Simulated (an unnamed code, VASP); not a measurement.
Two plane-wave programs on SrO

File POSCAR:

```
SrO
1.0
    0.0000000000      2.5350022001      2.5350022001
    2.5350022001      0.0000000000      2.5350022001
    2.5350022001      2.5350022001      0.0000000000
Sr O
1 1
Direct
    0.0000000000      0.0000000000      0.0000000000
    0.5000000000      0.5000000000      0.5000000000
```

The input INCAR.step1:

```
SYSTEM = SrO
  PREC = Accurate
  ENCUT = 520
  EDIFF = 1E-5
  ISMEAR = 0
  SIGMA = 0.01
  LREAL = .FALSE.
  LASPH = .TRUE.
  NELM = 60
  ALGO = Normal
  ISIF = 2
  LWAVE = .TRUE.
  LCHARG = .FALSE.
  GGA = PE
  NBANDS = 15
```

Contents of INCAR.step2:

```
SYSTEM = SrO
  PREC = Accurate
  ENCUT = 520
  EDIFF = 1E-6
  ISMEAR = 0
  SIGMA = 0.01
  LREAL = .FALSE.
  LASPH = .TRUE.
  NELM = 60
  ALGO = Normal
  ISIF = 2
  LWAVE = .FALSE.
  LCHARG = .FALSE.
  GGA = PE
  LHFCALC = .TRUE.
  HFSCREEN = 0.2079
  PRECFOCK = Normal
  ISTART = 1
  NBANDS = 15
```

KPOINTS

```
Automatic mesh
0
G
  6 6 6
  0 0 0
```

Input for the unnamed code:

```yaml
crystal:
  lattice:
    - [0.0, 2.5350022001, 2.5350022001]
    - [2.5350022001, 0.0, 2.5350022001]
    - [2.5350022001, 2.5350022001, 0.0]
  atoms:
    - { symbol: Sr, position: [0.0, 0.0, 0.0] }
    - { symbol: O, position: [0.5, 0.5, 0.5] }
kpoints:
  mp_grid: { grid: [6, 6, 6] }
  band_path:
    path:
      - [0.0, 0.0, 0.0]
      - [0.5, 0.0, 0.5]
      - [0.625, 0.25, 0.625]
      - [0.375, 0.375, 0.75]
      - [0.5, 0.5, 0.5]
      - [0.5, 0.25, 0.75]
    npoints: 1
hamiltonian:
  xc: hse06
scf:
  occupations: { method: fixed }
  n_extra_bands: 4
output:
  forces: true
  stress: true
  eigenvalues: true
```

Change from the starting cell: hydrostatic strain -1.7%.

Alike in both runs: task single point; functional HSE06; k mesh 6 × 6 × 6; no spin polarisation.

```csv
,VASP,unnamed code
version,VASP 6.6.1,unnamed code
potentials or method,"VASP PAW PBE potentials, release 64 (Sr_sv, O)","plane waves, PAW"
plane-wave cutoff (eV),520,420
occupations,"gaussian, width 0.01 eV",fixed
valence electrons in the cell,16,16
```

|  | VASP | unnamed code | unnamed code less VASP |
| --- | --- | --- | --- |
| gap on the k mesh at the Fermi level (eV) | 4.73 | 4.78 | +0.056 |
| pressure (GPa) | 5.7 | 5.1 | -0.67 |

The unnamed code's warnings: stress exchange threshold loose, stress scf threshold loose.
